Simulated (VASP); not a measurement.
Here is a VASP 6.6.1 calculation.

File INCAR:

```
SYSTEM = LaH
PREC = Accurate
ENCUT = 500
EDIFF = 1E-7
ISMEAR = 0
SIGMA = 0.2
LREAL = .False.
LASPH = .True.
NELM = 200
ALGO = Normal
ISIF = 3
LWAVE = .False.
LCHARG = .False.
GGA = PE
IBRION = 2
NSW = 36
EDIFFG = -0.08
GGA_COMPAT = .False.
NELMIN = 4
LMAXMIX = 6
```

File KPOINTS:

```
Automatic mesh
0
Gamma
  6 6 6
  0 0 0
```

File POSCAR:

```
LaH
1.0
    0.0000000000      2.6917353800      2.6917353800
    2.6917353800      0.0000000000      2.6917353800
    2.6917353800      2.6917353800      0.0000000000
La H
1 1
Direct
    0.5000000000      0.5000000000      0.5000000000
    0.0000000000      0.0000000000      0.0000000000
```

Potentials or basis: VASP PAW PBE potentials, release 64 (La, H).

Command:

```sh
$ cat potpaw_PBE.64/La/POTCAR potpaw_PBE.64/H/POTCAR > POTCAR
$ mpirun -np 1 vasp_std > vasp.out
```

(1) Predict the band gap on the k mesh.

(2) Estimate the relaxed volume.

(3) What does it give for the relaxed cell?

## Answers

(1) zero (band 6 reaches 9.67 eV, above the bottom of band 7 at 8.43 eV).

(2) 18.56 Å³/atom.

(3) a = 3.744 Å, b = 3.744 Å, c = 3.744 Å, α = 60.00°, β = 60.00°, γ = 60.00°.

Caveat: spin-orbit coupling is left out, which moves the levels of the heavy elements.

The PBE cell relaxation behind this (2 atoms in its input) took 10 s on one MPI rank of Intel Xeon 6975P-C (Granite Rapids). The host was shared with other jobs, which can slow a run.
